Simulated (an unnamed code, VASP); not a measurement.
# One calculation of Sc3Al, two programs

Contents of INCAR:

```
SYSTEM = Sc3Al
  PREC = Accurate
  ENCUT = 520
  EDIFF = 1E-7
  ISMEAR = -1
  SIGMA = 0.1
  LREAL = .FALSE.
  LASPH = .TRUE.
  NELM = 100
  ALGO = Normal
  ISIF = 2
  LWAVE = .FALSE.
  LCHARG = .FALSE.
  GGA = PS
  NBANDS = 26
```

KPOINTS

```
regular mesh
0
G
  4 4 4
  0 0 0
```

POSCAR

```
Sc3Al
1.0
    4.4319900000      0.0000000000      0.0000000000
    0.0000000000      4.4319900000      0.0000000000
    0.0000000000      0.0000000000      4.4319900000
Sc Al
3 1
Direct
    0.4941600000      0.9989900000      0.4762500000
    0.9882300000      0.4777000000      0.5086300000
    0.4956618386      0.4830900000      0.9930900000
    0.0011500000      0.0057400000      0.9906200000
```

Input for the unnamed code:

```yaml
crystal:
  lattice:
    - [4.43199, 0.0, 0.0]
    - [0.0, 4.43199, 0.0]
    - [0.0, 0.0, 4.43199]
  atoms:
    - { symbol: Sc, position: [0.49416, 0.99899, 0.47625] }
    - { symbol: Sc, position: [0.98823, 0.4777, 0.50863] }
    - { symbol: Sc, position: [0.49566183860974417, 0.48309, 0.99309] }
    - { symbol: Al, position: [0.00115, 0.00574, 0.99062] }
basis:
  ecutwfc: 540.0
  xc_grid: 2
kpoints:
  mp_grid:
    grid: [4, 4, 4]
hamiltonian:
  xc: pbesol
scf:
  convergence:
    dr2_threshold: 1.0e-09
  occupations:
    method: fermi_dirac
    width: 0.1
output:
  forces: true
  stress: true
```

Alike in both runs: task single point; functional PBEsol; k mesh 4 × 4 × 4; occupations fermi-dirac, width 0.1 eV; no spin polarisation.

|  | VASP | unnamed code |
| --- | --- | --- |
| version | VASP 6.6.1 | unnamed code |
| potentials or method | VASP PAW PBE potentials, release 64 (Sc_sv, Al), cutoff 520 eV | plane waves, PAW |
| valence electrons in the cell | 36 | 36 |

```csv
,VASP,unnamed code,unnamed code less VASP
pressure (GPa),-2.0,-2.1,-0.07
"traceless stress, the component that is largest in VASP (GPa)",-0.32,-0.31,+0.002
rms of the force components (eV/Å),0.285,0.283,-0.0015
```

VASP's potentials were made for PBE, not for PBEsol. Atom by atom the forces differ by 0.002 eV/Å (rms over components). With one functional, cell and mesh, what is left measures potentials, basis and numerics. The unnamed code's warnings: stress scf threshold loose.
